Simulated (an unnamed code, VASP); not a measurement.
## KTaO3 in VASP and in the unnamed code

The input POSCAR:

```
KTaO3
1.0
    4.0191318229      0.0110422889     -0.0582214049
    0.0110422889      3.9896799118      0.0012102652
   -0.0582214049      0.0012102652      4.0210642497
K Ta O
1 1 3
Direct
    0.0392456806      0.0036467675     -0.0121299778
    0.4255194097      0.5319177644      0.4977103816
    0.0054187927      0.4931073349      0.4651842012
    0.5261087280      0.4569635409      0.0212218730
    0.5037073890      0.0143645922      0.5280135220
```

INCAR.step1

```
SYSTEM = KTaO3
  PREC = Accurate
  ENCUT = 520
  ISMEAR = 0
  SIGMA = 0.05
  LREAL = .FALSE.
  LASPH = .TRUE.
  NELM = 80
  NBANDS = 27
  GGA = PE
  ALGO = Normal
  EDIFF = 1E-4
  LWAVE = .TRUE.
  LCHARG = .FALSE.
```

Contents of INCAR.step2:

```
SYSTEM = KTaO3
  PREC = Accurate
  ENCUT = 520
  EDIFF = 1E-6
  ISMEAR = 0
  SIGMA = 0.05
  LREAL = .FALSE.
  LASPH = .TRUE.
  NELM = 80
  ALGO = Normal
  ISIF = 2
  LWAVE = .FALSE.
  LCHARG = .FALSE.
  METAGGA = R2SCAN
  LMIXTAU = .TRUE.
  NBANDS = 27
  ISTART = 1
```

KPOINTS

```
regular mesh
0
G
  6 6 6
  0 0 0
```

Input for the unnamed code:

```yaml
crystal:
  lattice:
    - [4.0191318229, 0.0110422889, -0.0582214049]
    - [0.0110422889, 3.9896799118, 0.0012102652]
    - [-0.0582214049, 0.0012102652, 4.0210642497]
  atoms:
    - { symbol: K, position: [0.0392456806, 0.0036467675, -0.0121299778] }
    - { symbol: Ta, position: [0.4255194097, 0.5319177644, 0.4977103816] }
    - { symbol: O, position: [0.0054187927, 0.4931073349, 0.4651842012] }
    - { symbol: O, position: [0.526108728, 0.4569635409, 0.021221873] }
    - { symbol: O, position: [0.503707389, 0.0143645922, 0.528013522] }
basis:
  ecutwfc: 500
  ecutrho_ratio: 4
kpoints:
  mp_grid: { grid: [6, 6, 6] }
hamiltonian:
  xc: r2scan
scf:
  occupations: { method: gaussian, width: 0.05 }
output:
  forces: true
  stress: true
  eigenvalues: true
```

Change from the starting cell: all atoms moved at random (sigma 0.15 Å), cell strained at random (1 %).

Alike in both runs: task single point; functional r2SCAN; k mesh 6 × 6 × 6; occupations gaussian, width 0.05 eV; no spin polarisation.

```csv
,VASP,unnamed code
version,VASP 6.6.1,unnamed code
potentials or method,"VASP PAW PBE potentials, release 64 (K_sv, Ta_pv, O)","scalar-relativistic, plane waves, PAW"
plane-wave cutoff (eV),520,500
valence electrons in the cell,38,40
```

```tsv
	VASP	unnamed code	unnamed code less VASP
gap on the k mesh at the Fermi level (eV)	3.01	3.04	+0.024
least direct gap on the mesh (eV)	3.85	3.86	+0.017
pressure (GPa)	7.8	6.4	-1.39
traceless stress, the component that is largest in VASP (GPa)	19.90	19.17	-0.734
rms of the force components (eV/Å)	2.542	2.404	-0.1384
```

VASP's potentials were made for PBE, not for r2SCAN. Atom by atom the forces differ by 0.156 eV/Å (rms over components). VASP's potentials hold 38 valence electrons a cell and the unnamed code's 40, so a difference there can come from the potentials and not from the codes.

Spin-orbit coupling is off throughout.

How long it took:

|  | VASP | unnamed code |
| --- | --- | --- |
| wall time | not given | 11 s |
| run on | 1 core | 4 threads |
| processor | Intel Xeon Platinum 8488C (Sapphire Rapids) | Arm Neoverse V1 |
| launch command | `mpirun -np 1 vasp_std > vasp.out` | `dft run input.yaml --threads 4 --pin off --max-ram 7168MiB --backend cpu --events-out ev --progress --plain --runs-dir out` |

Each time is that of a single run on a host shared with other jobs, which can slow it. A run may also have computed things that aren't shown. The unnamed code was a development build.
